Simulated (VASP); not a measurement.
The system is IrO2.

```
Ir O
1.0
     4.52882    0.00000    0.00000
     0.00000    4.52882    0.00000
     0.00000    0.00000    3.17984
Ir O
2 4
Direct
  0.00000 0.00000 0.00000
  0.50000 0.50000 0.50000
  0.30842 0.30842 0.00000
  0.19158 0.80842 0.50000
  0.69158 0.69158 0.00000
  0.80842 0.19158 0.50000
```

| Item | Value |
| --- | --- |
| Program | VASP 6.6.1 |
| Task | relaxation of cell and atoms |
| Functional | PBEsol |
| Potentials or basis | VASP PAW PBE potentials, release 64 (Ir, O) |
| Cutoff | 600 eV |
| k mesh | 8 × 8 × 12 |
| Occupations | gaussian, width 0.1 eV |
| Spin | no spin polarisation |

At the start: pressure -7.0 GPa; volume 10.87 Å³/atom.

Question: Where does the relaxation end?

Answer: Over 10 steps the energy falls by 6.0 meV/atom and the volume is 10.60 Å³/atom (-2.5 %); space group P4_2/mnm (No. 136, to 0.1 Å) before and after.

The path:
```csv
step,energy change (eV),largest force (eV/Å),pressure (GPa),volume (Å³)
1,0.0000,0.0556,-6.99,65.22
2,0.1036,0.2297,15.86,60.85
3,-0.0342,0.0264,-0.18,63.72
4,-0.0342,0.0281,-0.03,63.69
5,-0.0352,0.1051,0.12,63.57
6,-0.0354,0.0621,0.06,63.61
7,-0.0358,0.0124,-0.06,63.62
8,-0.0358,0.0022,-0.09,63.62
9,-0.0358,0.0056,0.14,63.58
10,-0.0358,0.0009,0.00,63.61
```

Final structure:
```cif
data_structure
_symmetry_space_group_name_H-M 'P 1'
_symmetry_Int_Tables_number 1
_cell_length_a 4.4837
_cell_length_b 4.4837
_cell_length_c 3.1639
_cell_angle_alpha 90.000
_cell_angle_beta 90.000
_cell_angle_gamma 90.000
_cell_volume 63.61
loop_
_atom_site_label
_atom_site_type_symbol
_atom_site_fract_x
_atom_site_fract_y
_atom_site_fract_z
_atom_site_occupancy
Ir1 Ir 0.00000 0.00000 0.00000 1
Ir2 Ir 0.50000 0.50000 0.50000 1
O1 O 0.30887 0.30887 0.00000 1
O2 O 0.19113 0.80887 0.50000 1
O3 O 0.69113 0.69113 0.00000 1
O4 O 0.80887 0.19113 0.50000 1
```

Caveat: the PAW data sets were made with another functional, which shifts forces and pressure a little.

Timing: the PBEsol cell relaxation behind this (6 atoms in its input) needed 23 min of wall time on one MPI rank of virtual AMD Turin. Command: `mpirun -np 1 vasp_std > vasp.out`. The host was shared with other jobs, which can slow a run.
